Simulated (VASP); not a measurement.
**Si7AsO15 (a cell with a defect): single point with PBE**

The system is Si7AsO15 (a cell with a defect).

```
Si As O
1.0
     0.00000    5.08139    7.09441
     5.08139    0.00000    7.09441
     5.08139    5.08139    0.00000
Si As O
7 1 15
Direct
  0.26052 0.24160 0.49599
  0.74731 0.75499 0.99019
  0.12153 0.62566 0.12425
  0.61633 0.14241 0.62862
  0.39112 0.85763 0.37597
  0.88099 0.37061 0.86041
  0.00079 0.01287 0.25478
  0.51298 0.44889 0.74285
  0.02867 0.32012 0.63336
  0.51812 0.84060 0.13732
  0.05423 0.81941 0.19620
  0.39052 0.22043 0.63124
  0.91548 0.66089 0.12066
  0.16073 0.93191 0.39017
  0.67371 0.38666 0.88489
  0.00009 0.18455 0.04697
  0.52852 0.62051 0.51634
  0.38271 0.01334 0.45391
  0.81391 0.58923 0.87391
  0.26587 0.61192 0.88372
  0.76433 0.13446 0.40351
  0.25546 0.40597 0.27860
  0.73095 0.95641 0.81077
```

```json
{
  "Program": "VASP 6.6.1",
  "Task": "single point",
  "Functional": "PBE",
  "Potentials or basis": "VASP PAW PBE potentials, release 64 (Si, As, O)",
  "Cutoff": "520 eV",
  "k mesh": "1 × 1 × 1",
  "Occupations": "fermi-dirac, width 0.01 eV",
  "Spin": "no spin polarisation"
}
```

```yaml
Largest_force: 0.279 eV/Å
```

Forces in eV/Å, atoms in the order of the input:
```
Si   0.003 -0.011  0.014
Si  -0.010 -0.008  0.014
Si   0.006  0.006 -0.019
Si   0.024  0.015  0.032
Si  -0.020 -0.017  0.001
Si  -0.002  0.033  0.023
Si   0.024 -0.008  0.016
As  -0.198  0.009 -0.197
O    0.009 -0.010  0.003
O    0.004  0.000 -0.009
O   -0.001 -0.060  0.015
O    0.002 -0.029 -0.024
O   -0.002  0.001  0.003
O   -0.003  0.006 -0.006
O    0.038  0.113  0.077
O   -0.018 -0.008 -0.006
O   -0.020 -0.125  0.157
O    0.009  0.051  0.010
O    0.018  0.017 -0.005
O    0.197 -0.009 -0.067
O   -0.047  0.046 -0.007
O    0.009 -0.007  0.003
O   -0.023 -0.007 -0.027
```

Levels at points of the mesh, in eV from the Fermi level:
```tsv
k point	band 57	band 58	band 59	band 60	band 61	band 62	band 63	band 64	band 65	band 66
(0.00, 0.00, 0.00)	-0.79	-0.76	-0.54	-0.34	-0.28	4.62	5.63	5.65	5.89	8.09
```

It took 90 s on 1 thread of Intel(R) Xeon(R) Processor (Emerald Rapids), on a shared host, peak memory 0.55 GiB.

Caveat: the k points lie up to 0.98 Å⁻¹ apart, too coarse for converged energies, forces and pressures; the cell carries a net charge on a neutralising background, which shifts energy and pressure; the cell is charged against a uniform background, so pressure and absolute levels hang on convention.
